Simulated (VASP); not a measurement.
# HfSeS in VASP: notebook

HfSeS is run at these levels: PBE+D3(BJ); tasks: single point.

Everything below comes from runs of VASP 6.6.1. Logs are shortened: lines on timing, memory, paths and dates and some standing lists are left out, and cuts for length are marked.

## (1) The cell of the first run

The cell holds a slab with vacuum, 3 atoms: a = 3.553 Å, b = 3.553 Å, c = 32.000 Å, α = 90.00°, β = 90.00°, γ = 120.00°.

## (2) Single point, PBE+D3(BJ)

INCAR reads:

```
SYSTEM = HfSeS
PREC     = Accurate       ! precision mode
ENCUT    = 400            ! plane-wave cutoff, eV
EDIFF    = 1E-6           ! SCF threshold, eV
ISMEAR   = 0              ! smearing method
SIGMA    = 0.02           ! smearing width, eV
LREAL    = .FALSE.        ! projectors in reciprocal space
LASPH    = .TRUE.         ! aspherical terms in the spheres
NELM     = 120            ! most SCF steps
ALGO     = Normal         ! electronic algorithm
ISIF     = 2              ! what is computed and relaxed
LWAVE    = .FALSE.        ! write WAVECAR
LCHARG   = .TRUE.         ! write CHGCAR
LDIPOL   = .TRUE.       
IDIPOL   = 3            
DIPOL    = 0.5 0.5 0.500
GGA      = PE             ! functional
IVDW     = 12             ! dispersion correction
LELF     = .TRUE.         ! ELF
LVHAR    = .TRUE.       
LVACPOTAV= .TRUE.       
NBANDS   = 18             ! bands
GGA_COMPAT= .FALSE.      
NELMDL   = -8
```

KPOINTS reads:

```
Automatic mesh
0
G
  9 9 1
  0 0 0
```

POSCAR reads:

```
HfSeS
1.0
    3.5530000000      0.0000000000      0.0000000000
   -1.7765000000      3.0769882596      0.0000000000
    0.0000000000      0.0000000000     32.0000000000
Hf S Se
1 1 1
Direct
    0.0000000000      0.0000000000      0.5025899759
    0.3333333333      0.6666666667      0.5482681926
    0.6666666667      0.3333333333      0.4492994426
```

Potentials or basis: VASP PAW PBE potentials, release 64 (Hf_pv, S, Se).

The run is started by

```bash
$ cat potpaw_PBE.64/Hf_pv/POTCAR potpaw_PBE.64/S/POTCAR potpaw_PBE.64/Se/POTCAR > POTCAR
$ mpirun -np 1 vasp_std > vasp.out
```

OUTCAR:

```text
SYSTEM = HfSeS
   PREC = Accurate
   ENCUT = 400
   EDIFF = 1E-6
   ISMEAR = 0
   LREAL = .FALSE.
   LASPH = .TRUE.
   NELM = 120
   ISIF = 2
   GGA = PE
   IVDW = 12
   NELMDL = -8
 IVDW          = 12

 ion  position               nearest neighbor table
   1  0.000  0.000  0.503-   2 2.52   2 2.52   2 2.52   3 2.67   3 2.67   3 2.67
   2  0.333  0.667  0.548-   1 2.52   1 2.52   1 2.52
   3  0.667  0.333  0.449-   1 2.67   1 2.67   1 2.67

  LATTYP: Found a hexagonal cell.
 ALAT       =     3.5530000000
 C/A-ratio  =     9.0064734028

  Lattice vectors:

 A1 = (   3.5530000000,   0.0000000000,   0.0000000000)
 A2 = (  -1.7765000000,   3.0769882596,   0.0000000000)
 A3 = (   0.0000000000,   0.0000000000,  32.0000000000)

Analysis of symmetry for initial positions (statically):
=====================================================================
 Subroutine PRICEL returns:
 Original cell was already a primitive cell.

 Routine SETGRP: Setting up the symmetry group for a
 hexagonal supercell.

 Subroutine GETGRP returns: Found  6 space group operations
 (whereof  6 operations were pure point group operations)
 out of a pool of 24 trial point group operations.

The static configuration has the point symmetry C_3v.

Analysis of symmetry for dynamics (positions and initial velocities):
=====================================================================
 Subroutine PRICEL returns:
 Original cell was already a primitive cell.

 Routine SETGRP: Setting up the symmetry group for a
 hexagonal supercell.

 Subroutine GETGRP returns: Found  6 space group operations
 (whereof  6 operations were pure point group operations)
 out of a pool of 24 trial point group operations.

The dynamic configuration has the point symmetry C_3v.

 Subroutine INISYM returns: Found  6 space group operations
 (whereof  6 operations are pure point group operations),
 and found     1 'primitive' translations

----------------------------------------------------------------------------------------

                                     Primitive cell

  volume of cell :     349.8413

  direct lattice vectors                    reciprocal lattice vectors
     3.553000000  0.000000000  0.000000000     0.281452294  0.162496558  0.000000000
    -1.776500000  3.076988260  0.000000000     0.000000000  0.324993115  0.000000000
     0.000000000  0.000000000 32.000000000     0.000000000  0.000000000  0.031250000

  length of vectors
     3.553000000  3.553000000 32.000000000     0.324993115  0.324993115  0.031250000

[... 75 lines left out ...]
   ISIF   =      2    stress and relaxation
   ISYM   =      2    0-nonsym 1-usesym 2-fastsym
   POTIM  = 0.5000    time-step for ionic-motion
   TEBEG  =    0.0;   TEEND  =   0.0 temperature during run
   PSTRESS=    0.0 pullay stress
   NELECT =      22.0000    total number of electrons
   NUPDOWN=      -1.0000    fix difference up-down
   EMIN   =  10.00;   EMAX   =-10.00  energy-range for DOS
   EFERMI =   0.00;   METHOD = LEGACY
   ISMEAR =     0;   SIGMA  =   0.02  broadening in eV -4-tet -1-fermi 0-gaus
   EFERMI_NEDOS =   21; number of points for ismear=-14 and -15
   IALGO  =     38    algorithm
   IMIX   =      4    mixing-type and parameters
     AMIX     =   0.40;   BMIX     =  1.00
     AMIX_MAG =   1.60;   BMIX_MAG =  1.00
  volume/ion in A,a.u.               =     116.61       786.95
  Fermi-wavevector in a.u.,A,eV,Ry     =   0.651017  1.230243  5.766456  0.423823
  Thomas-Fermi vector in A             =   1.720481
   LORBIT       =      0    0 simple, 1 ext, 2 COOP (PROOUT), +10 PAW based schemes
   GGA     = PE    functional components
   LHFCALC =     F    Hartree Fock is set to
   AEXX    =    0.0000 exact exchange contribution
   IVDW    =    12    specifies the selected vdW correction
   LEPSILON=     F    determine dielectric tensor
   LRPA    =     F    only Hartree local field effects (RPA)
 non-spin polarized calculation
 Gauss-broadening in eV      SIGMA  =   0.02
  energy-cutoff  :      400.00
  volume of cell :      349.84
 maximum number of plane-waves:      6390
 NGX is ok and might be reduce to    24
   NGX = 11   NGY = 11   NGZ =105

 dipolmoment           0.000000      0.000000      0.000015 electrons x Angstroem

 number of electron      22.0000003 magnetization

 dipolmoment           0.000000      0.000000     -0.000053 electrons x Angstroem

 Free energy of the ion-electron system (eV)
  ---------------------------------------------------
  ext. energy  EPLUGINS =         0.00000000
  ---------------------------------------------------
  free energy    TOTEN  =       -21.82011508 eV

  energy without entropy =      -21.82011508  energy(sigma->0) =      -21.82011508

 E-fermi :  -3.4076     XC(G=0):  -2.2390

 val. band max:       -3.5162558120   @ k =   0.0000   0.0000   0.0000
 cond. band min:      -3.2939310603   @ k =   0.4444   0.0000   0.0000
 fundamental gap:      0.2223247517
 Fermi energy:        -3.4076185318

 k-point     1 :       0.0000    0.0000    0.0000
  band No.  band energies     occupation
      1     -34.7331      2.00000
      2     -34.6318      2.00000
      3     -34.6318      2.00000
      4     -17.2577      2.00000
      5     -16.0707      2.00000
      6      -8.6254      2.00000
[... 229 lines left out ...]
      5     -15.5375      2.00000
      6      -7.9702      2.00000
[... 10 lines left out ...]
     17       3.1794      0.00000
     18       4.6997      0.00000

------------------------ aborting loop because EDIFF is reached ----------------------------------------

 Edisp (eV)   -0.76788

 E8    (eV) :    -0.3632

  FORCE on cell =-STRESS in cart. coord.  units (eV):
  Direction    XX          YY          ZZ          XY          YZ          ZX
  --------------------------------------------------------------------------------------
  -------------------------------------------------------------------------------------
  Total       1.98918     1.98918    -0.73161    -0.00000     0.00000     0.00000
  in kB       9.10990     9.10990    -3.35059    -0.00000     0.00000     0.00000
  external pressure =        4.96 kB  Pullay stress =        0.00 kB

 VOLUME and BASIS-vectors are now :
 -----------------------------------------------------------------------------
  energy-cutoff  :      400.00
  volume of cell :      349.84
      direct lattice vectors                 reciprocal lattice vectors
     3.553000000  0.000000000  0.000000000     0.281452294  0.162496558  0.000000000
    -1.776500000  3.076988260  0.000000000     0.000000000  0.324993115  0.000000000
     0.000000000  0.000000000 32.000000000     0.000000000  0.000000000  0.031250000

 POSITION                                       TOTAL-FORCE (eV/Angst)
 -----------------------------------------------------------------------------------
      0.00000      0.00000     16.08288        -0.000000      0.000000     -0.160343
     -0.00000      2.05133     17.54458         0.000000      0.000000     -0.136174
      1.77650      1.02566     14.37758         0.000000     -0.000000      0.296518
 -----------------------------------------------------------------------------------
    total drift:                               -0.000000     -0.000000     -0.000815

  FREE ENERGIE OF THE ION-ELECTRON SYSTEM (eV)
  ---------------------------------------------------
  free  energy   TOTEN  =       -22.5879950852 eV

  energy  without entropy=      -22.5879950852  energy(sigma->0) =      -22.58799509

 vacuum level on the upper side and lower side of the slab         1.806         1.807
```

stdout:

```text
POSCAR found type information on POSCAR HfS Se
 POSCAR found :  3 types and       3 ions
 scaLAPACK will be used
 LDA part: xc-table for (Slater+PW92), standard interpolation
 POSCAR, INCAR and KPOINTS ok, starting setup
 FFT: planning ... GRIDC
 FFT: planning ... GRID_SOFT
 FFT: planning ... GRID
 WAVECAR not read
 entering main loop
 -----------------------------------------------------------------------------
|                                                                             |
|           W    W    AA    RRRRR   N    N  II  N    N   GGGG   !!!           |
|           W    W   A  A   R    R  NN   N  II  NN   N  G    G  !!!           |
|           W    W  A    A  R    R  N N  N  II  N N  N  G       !!!           |
|           W WW W  AAAAAA  RRRRR   N  N N  II  N  N N  G  GGG   !            |
|           WW  WW  A    A  R   R   N   NN  II  N   NN  G    G                |
|           W    W  A    A  R    R  N    N  II  N    N   GGGG   !!!           |
|                                                                             |
|     Did not find any points to average over, which means that no vacuum     |
|     field-free region was found. Please increase the size of  your cell     |
|     in the dimension of the dipole correction to obtain accurate            |
|     workfunction values.                                                    |
|                                                                             |
 -----------------------------------------------------------------------------
```

Run time: 90 s. Hardware: 1 thread of Intel Xeon (Emerald Rapids), shared host; peak memory 0.34 GiB.

What came out:

```
Free energy                : -22.5880 eV
Largest force              : 0.297 eV/Å
Band gap on the k mesh     : 0.22 eV (least direct gap 1.39 eV)
Dispersion energy per atom : -0.256 eV
```

Forces in eV/Å, atoms in the order of the input:
```
Hf   0.000  0.000 -0.160
S    0.000  0.000 -0.136
Se   0.000  0.000  0.297
```

Caveat: semilocal functionals underestimate gaps, and a narrow one can read as zero; spin-orbit coupling is left out, which moves the levels of the heavy elements.

## (3) Single point, PBE+D3(BJ)

This run uses another cell than the first one.

INCAR reads:

```
SYSTEM = HfSeS
PREC = Accurate
ENCUT = 400
EDIFF = 1E-6
ISMEAR = 0
SIGMA = 0.02
LREAL = .False.
LASPH = .True.
NELM = 120
ALGO = Normal
ISIF = 2
LWAVE = .False.
LCHARG = .True.
LDIPOL = .True.
IDIPOL = 3
DIPOL = 0.5 0.5 0.500
GGA = PE
IVDW = 12
LELF = .True.
LVHAR = .True.
LVACPOTAV = .True.
NBANDS = 18
GGA_COMPAT = .False.
NELMDL = -8
```

KPOINTS reads:

```
Automatic mesh
0
Gamma
  9 9 1
  0 0 0
```

POSCAR reads:

```
HfSeS
1.0
    3.7370000000      0.0000000000      0.0000000000
   -1.8685000000      3.2363369339      0.0000000000
    0.0000000000      0.0000000000     32.0000000000
Hf S Se
1 1 1
Direct
    0.0000000000      0.0000000000      0.5023532177
    0.3333333333      0.6666666667      0.5451900676
    0.6666666667      0.3333333333      0.4523775676
```

Potentials or basis: VASP PAW PBE potentials, release 64 (Hf_pv, S, Se).

The run is started by

```bash
$ cat potpaw_PBE.64/Hf_pv/POTCAR potpaw_PBE.64/S/POTCAR potpaw_PBE.64/Se/POTCAR > POTCAR
$ mpirun -np 1 vasp_std > vasp.out
```

Run time: 98 s. Hardware: 1 thread of Intel Xeon 8481C, shared host; peak memory 0.36 GiB.

The run converged. Its results:

```yaml
Free_energy: -22.6443 eV
Largest_force: 0.089 eV/Å
Band_gap_on_the_k_mesh: 0.99 eV (least direct gap 1.67 eV)
Dispersion_energy_per_atom: -0.234 eV
Ionisation_potential_of_the_upper_face: 5.88 eV
```

Forces on the atoms (eV/Å):
```
Hf   0.000  0.000  0.089
S    0.000  0.000 -0.034
Se   0.000  0.000 -0.055
```

Levels at points of the mesh, in eV from the valence-band top:
```
           k point  band 8  band 9  band 10  band 11  band 12  band 13  band 14  band 15
(0.00, 0.00, 0.00)   -2.83   -1.05     0.00     0.00     1.67     1.67     2.35     4.65
```

Caveat: spin-orbit coupling is left out, which moves the levels of the heavy elements.

## (4) Single point, PBE+D3(BJ)

This run uses another cell than the first one.

INCAR reads:

```
SYSTEM = HfSeS
PREC     = Accurate       ! precision mode
ENCUT    = 400            ! plane-wave cutoff, eV
EDIFF    = 1E-6           ! SCF threshold, eV
ISMEAR   = 0              ! smearing method
SIGMA    = 0.02           ! smearing width, eV
LREAL    = .False.        ! projectors in reciprocal space
LASPH    = .True.         ! aspherical terms in the spheres
NELM     = 120            ! most SCF steps
ALGO     = Normal         ! electronic algorithm
ISIF     = 2              ! what is computed and relaxed
LWAVE    = .False.        ! write WAVECAR
LCHARG   = .False.        ! write CHGCAR
LDIPOL   = .True.       
IDIPOL   = 3            
DIPOL    = 0.5 0.5 0.500
GGA      = PE             ! functional
IVDW     = 12             ! dispersion correction
NBANDS   = 18             ! bands
GGA_COMPAT= .False.      
NELMDL   = -8
```

KPOINTS is that of step 3.

POSCAR reads:

```
HfSeS
1.0
    3.4920000000      0.0000000000      0.0000000000
   -1.7460000000      3.0241607100      0.0000000000
    0.0000000000      0.0000000000     32.0000000000
Hf S Se
1 1 1
Direct
    0.0000000000      0.0000000000      0.5023532177
    0.3333333333      0.6666666667      0.5451900676
    0.6666666667      0.3333333333      0.4523775676
```

The run is started by

```bash
$ cat potpaw_PBE.64/Hf_pv/POTCAR potpaw_PBE.64/S/POTCAR potpaw_PBE.64/Se/POTCAR > POTCAR
$ mpirun -np 1 vasp_std > vasp.out
```

Run time: 2.4 min. Hardware: 1 thread of Intel Xeon (Emerald Rapids), shared host; peak memory 0.34 GiB.

The run converged. Its results:

* Free energy: -22.3284 eV
* Largest force: 1.537 eV/Å
* Band gap on the k mesh: 0.33 eV (least direct gap 1.45 eV)
* Dispersion energy per atom: -0.271 eV

Forces in eV/Å, atoms in the order of the input:
```
Hf   0.000  0.000 -0.014
S    0.000  0.000  1.537
Se   0.000  0.000 -1.523
```

Levels at points of the mesh, in eV from the valence-band top:
| k point | band 8 | band 9 | band 10 | band 11 | band 12 | band 13 | band 14 | band 15 |
| --- | --- | --- | --- | --- | --- | --- | --- | --- |
| (0.00, 0.00, 0.00) | -3.32 | -1.81 | 0.00 | 0.00 | 1.45 | 1.45 | 1.98 | 4.61 |

Caveat: semilocal functionals underestimate gaps, and a narrow one can read as zero; spin-orbit coupling is left out, which moves the levels of the heavy elements.

## (5) Summary

| cell | gap on the mesh (eV) | largest force (eV/Å) |
| --- | --- | --- |
| a = 3.553, b = 3.553, c = 32.000 Å, angles 90.0, 90.0, 120.0°, 3 atoms, atomic positions A | 0.22 | 0.30 |
| a = 3.737, b = 3.737, c = 32.000 Å, angles 90.0, 90.0, 120.0°, 3 atoms, atomic positions B | 0.99 | 0.09 |
| a = 3.492, b = 3.492, c = 32.000 Å, angles 90.0, 90.0, 120.0°, 3 atoms, atomic positions B | 0.33 | 1.54 |

Alike in all rows: task single point; level PBE+D3(BJ); potentials or basis VASP PAW PBE potentials, release 64 (Hf_pv, S, Se); no spin polarisation; k mesh 9 × 9 × 1; cutoff (eV) 400; smearing gaussian 0.02 eV.

Caveats: spin-orbit coupling is left out, which moves the levels of the heavy elements; semilocal functionals underestimate gaps, and a narrow one can read as zero (at least some runs).

Absolute energies hang on the potentials; compare differences alone.
